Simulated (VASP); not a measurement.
# Rb (P6_3/mmc) in VASP: single point with PBEsol

Aim: the single point of Rb with PBEsol.

Everything below comes from runs of VASP 6.6.1. Logs are shortened: lines on timing, memory, paths and dates and some standing lists are left out, and cuts for length are marked.

### 1 The cell of the first run

Symmetry: P6_3/mmc, No. 194, hexagonal system. Conventional cell: a = 5.088 Å, b = 5.088 Å, c = 8.442 Å, α = 90.00°, β = 90.00°, γ = 120.00°.

This isn't the form of Rb at room conditions, which is bcc.

### 2 Single point, PBEsol

The input, INCAR:

```
  PREC = Accurate
  ENCUT = 500
  EDIFF = 1E-6
  ISMEAR = 1
  SIGMA = 0.2
  LREAL = F
  LASPH = T
  NELM = 120
  ALGO = Normal
  ISIF = 2
  LWAVE = F
  LCHARG = F
  GGA = PS
  NBANDS = 16
  GGA_COMPAT = F
```

The input, KPOINTS:

```
Automatic mesh
0
Gamma
  4 4 4
```

The input, POSCAR:

```
Rb
1.0
    5.0882070000      0.0000000000      0.0000000000
   -2.5441030000      4.4065170000      0.0000000000
    0.0000000000      0.0000000000      8.4420580000
Rb
2
Direct
    0.3333333333      0.6666666667      0.2500000000
    0.6666666667      0.3333333333      0.7500000000
```

Potentials or basis: VASP PAW PBE potentials, release 64 (Rb_sv).

Started as:

```console
$ cat potpaw_PBE.64/Rb_sv/POTCAR > POTCAR
$ mpirun -np 1 vasp_std > vasp.out
```

OUTCAR:

```text
PREC = Accurate
   ENCUT = 500
   EDIFF = 1E-6
   ISMEAR = 1
   LREAL = F
   LASPH = T
   NELM = 120
   ISIF = 2
   GGA = PS

 ion  position               nearest neighbor table
   1  0.333  0.667  0.250-   2 5.14   2 5.14   2 5.14   2 5.14   2 5.14   2 5.14
   2  0.667  0.333  0.750-   1 5.14   1 5.14   1 5.14   1 5.14   1 5.14   1 5.14

  LATTYP: Found a hexagonal cell.
 ALAT       =     5.0882070000
 C/A-ratio  =     1.6591420121

  Lattice vectors:

 A1 = (   5.0882070000,   0.0000000000,   0.0000000000)
 A2 = (  -2.5441030000,   4.4065170000,   0.0000000000)
 A3 = (   0.0000000000,   0.0000000000,   8.4420580000)

Analysis of symmetry for initial positions (statically):
=====================================================================
 Subroutine PRICEL returns:
 Original cell was already a primitive cell.

 Routine SETGRP: Setting up the symmetry group for a
 hexagonal supercell.

 Subroutine GETGRP returns: Found 24 space group operations
 (whereof 12 operations were pure point group operations)
 out of a pool of 24 trial point group operations.

The static configuration has the point symmetry D_3d.
 The point group associated with its full space group is D_6h.

Analysis of symmetry for dynamics (positions and initial velocities):
=====================================================================
 Subroutine PRICEL returns:
 Original cell was already a primitive cell.

 Routine SETGRP: Setting up the symmetry group for a
 hexagonal supercell.

 Subroutine GETGRP returns: Found 24 space group operations
 (whereof 12 operations were pure point group operations)
 out of a pool of 24 trial point group operations.

The dynamic configuration has the point symmetry D_3d.
 The point group associated with its full space group is D_6h.

 Subroutine INISYM returns: Found 24 space group operations
 (whereof 12 operations are pure point group operations),
 and found     1 'primitive' translations

----------------------------------------------------------------------------------------

                                     Primitive cell

  volume of cell :     189.2817
[... 69 lines left out ...]
   ICHARG =      2    charge: 1-file 2-atom 10-const
   ISPIN  =      1    spin polarized calculation?
   LNONCOLLINEAR =      F non collinear calculations
   LSORBIT =      F    spin-orbit coupling
   LASPH  =      T    aspherical Exc in radial PAW
   ENCUT  =  500.0 eV  36.75 Ry    6.06 a.u.   9.28  9.28 15.39*2*pi/ulx,y,z
   NELM   =    120;   NELMIN=  2; NELMDL= -5     # of ELM steps
   EDIFF  = 0.1E-05   stopping-criterion for ELM
   LREAL  =      F    real-space projection
   EDIFFG = 0.1E-04   stopping-criterion for IOM
   NSW    =      0    number of steps for IOM
   IBRION =     -1    ionic relax: 0-MD 1-quasi-New 2-CG
   NFREE  =      0    steps in history (QN), initial steepest desc. (CG)
   ISIF   =      2    stress and relaxation
   ISYM   =      2    0-nonsym 1-usesym 2-fastsym
   POTIM  = 0.5000    time-step for ionic-motion
   TEBEG  =    0.0;   TEEND  =   0.0 temperature during run
   PSTRESS=    0.0 pullay stress
   NELECT =      18.0000    total number of electrons
   NUPDOWN=      -1.0000    fix difference up-down
   EMIN   =  10.00;   EMAX   =-10.00  energy-range for DOS
   EFERMI =   0.00;   METHOD = LEGACY
   ISMEAR =     1;   SIGMA  =   0.20  broadening in eV -4-tet -1-fermi 0-gaus
   EFERMI_NEDOS =   21; number of points for ismear=-14 and -15
   IALGO  =     38    algorithm
   IMIX   =      4    mixing-type and parameters
     AMIX     =   0.40;   BMIX     =  1.00
     AMIX_MAG =   1.60;   BMIX_MAG =  1.00
  volume/ion in A,a.u.               =      94.64       638.67
  Fermi-wavevector in a.u.,A,eV,Ry     =   0.747245  1.412088  7.597147  0.558375
  Thomas-Fermi vector in A             =   1.843254
   LORBIT       =      0    0 simple, 1 ext, 2 COOP (PROOUT), +10 PAW based schemes
   GGA     = PS    functional components
   LHFCALC =     F    Hartree Fock is set to
   AEXX    =    0.0000 exact exchange contribution
   IVDW    =     0    specifies the selected vdW correction
   LEPSILON=     F    determine dielectric tensor
   LRPA    =     F    only Hartree local field effects (RPA)
 non-spin polarized calculation
 Methfessel and Paxton  Order N= 1 SIGMA  =   0.20
  energy-cutoff  :      500.00
  volume of cell :      189.28
 maximum number of plane-waves:      4866
 NGX is ok and might be reduce to    40

 number of electron      18.0000000 magnetization

 Free energy of the ion-electron system (eV)
  ---------------------------------------------------
  ext. energy  EPLUGINS =         0.00000000
  ---------------------------------------------------
  free energy    TOTEN  =        -1.98901165 eV

  energy without entropy =       -1.98946479  energy(sigma->0) =       -1.98916270

 E-fermi :  -0.1391     XC(G=0):  -5.4235

 val. band max:       -0.1989689675   @ k =   0.2500  -0.0000   0.2500
 cond. band min:      -0.0809924573   @ k =   0.5000  -0.0000   0.0000
 fundamental gap:      0.1179765102
 Fermi energy:        -0.1390525827

 k-point     1 :       0.0000    0.0000    0.0000
  band No.  band energies     occupation
      1     -29.0101      2.00000
      2     -29.0072      2.00000
      3     -13.1417      2.00000
      4     -13.0718      2.00000
      5     -13.0718      2.00000
      6     -13.0625      2.00000
[... 205 lines left out ...]
      3     -13.1302      2.00000
      4     -13.1302      2.00000
      5     -13.0997      2.00000
      6     -13.0997      2.00000
[... 8 lines left out ...]
     15       3.3449     -0.00000
     16       3.3449     -0.00000

------------------------ aborting loop because EDIFF is reached ----------------------------------------

  FORCE on cell =-STRESS in cart. coord.  units (eV):
  Direction    XX          YY          ZZ          XY          YZ          ZX
  --------------------------------------------------------------------------------------
  -------------------------------------------------------------------------------------
  Total       -0.2151956     -0.2151956     -0.2321761     -0.0000000      0.0000000      0.0000000
  in kB       -1.8215258     -1.8215262     -1.9652580     -0.0000002      0.0000000      0.0000000
  external PRESSURE =      -1.8694367 kB  Pullay stress =       0.0000000 kB

 VOLUME and BASIS-vectors are now :
 -----------------------------------------------------------------------------
  energy-cutoff  :      500.00
  volume of cell :      189.28
      direct lattice vectors                 reciprocal lattice vectors
     5.088207000  0.000000000  0.000000000     0.196532885  0.113468279  0.000000000
    -2.544103000  4.406517000  0.000000000     0.000000000  0.226936603  0.000000000
     0.000000000  0.000000000  8.442058000     0.000000000  0.000000000  0.118454529

 POSITION                                       TOTAL-FORCE (eV/Angst)
 -----------------------------------------------------------------------------------
      0.00000      2.93768      2.11051         0.000000      0.000000      0.000000
      2.54410      1.46884      6.33154        -0.000000     -0.000000      0.000000
 -----------------------------------------------------------------------------------
    total drift:                                0.000000     -0.000000      0.000000

  FREE ENERGIE OF THE ION-ELECTRON SYSTEM (eV)
  ---------------------------------------------------
  free  energy   TOTEN  =        -1.9890116513 eV

  energy  without entropy=       -1.9894647871  energy(sigma->0) =       -1.98916270
```

OSZICAR:

```text
N       E                     dE             d eps       ncg     rms          rms(c)
DAV:   1     0.112940636571E+03    0.11294E+03   -0.67289E+03   384   0.818E+02
DAV:   2     0.102261645414E+02   -0.10271E+03   -0.98325E+02   520   0.176E+02
DAV:   3    -0.755813013544E+00   -0.10982E+02   -0.10763E+02   520   0.569E+01
DAV:   4    -0.197955359201E+01   -0.12237E+01   -0.12232E+01   672   0.131E+01
DAV:   5    -0.198751531759E+01   -0.79617E-02   -0.79615E-02   536   0.123E+00    0.154E+00
DAV:   6    -0.198780233871E+01   -0.28702E-03   -0.63972E-03   520   0.398E-01    0.926E-01
DAV:   7    -0.198880560429E+01   -0.10033E-02   -0.57048E-03   496   0.417E-01    0.689E-02
DAV:   8    -0.198897417516E+01   -0.16857E-03   -0.25550E-04   624   0.883E-02    0.303E-02
DAV:   9    -0.198901141915E+01   -0.37244E-04   -0.57268E-05   520   0.532E-02    0.877E-03
DAV:  10    -0.198901159260E+01   -0.17344E-06   -0.10206E-05   504   0.183E-02    0.293E-03
DAV:  11    -0.198901165133E+01   -0.58731E-07   -0.36843E-07   336   0.343E-03
   1 F= -.19890117E+01 E0= -.19891627E+01  d E =0.453136E-03
```

It took 27 s on 1 thread of Intel Xeon (Emerald Rapids), shared host; peak memory 0.3 GiB.

What came out:

| Quantity | Value |
| --- | --- |
| Free energy | -1.9890 eV |
| Pressure | -0.2 GPa |
| Band gap on the k mesh | zero (bands 9 and 10 overlap by 1.71 eV) |

Caveat: the PAW data sets were made with another functional, which shifts forces and pressure a little.

The gap in the log of VASP goes by the Fermi energy; the results here count the filled bands.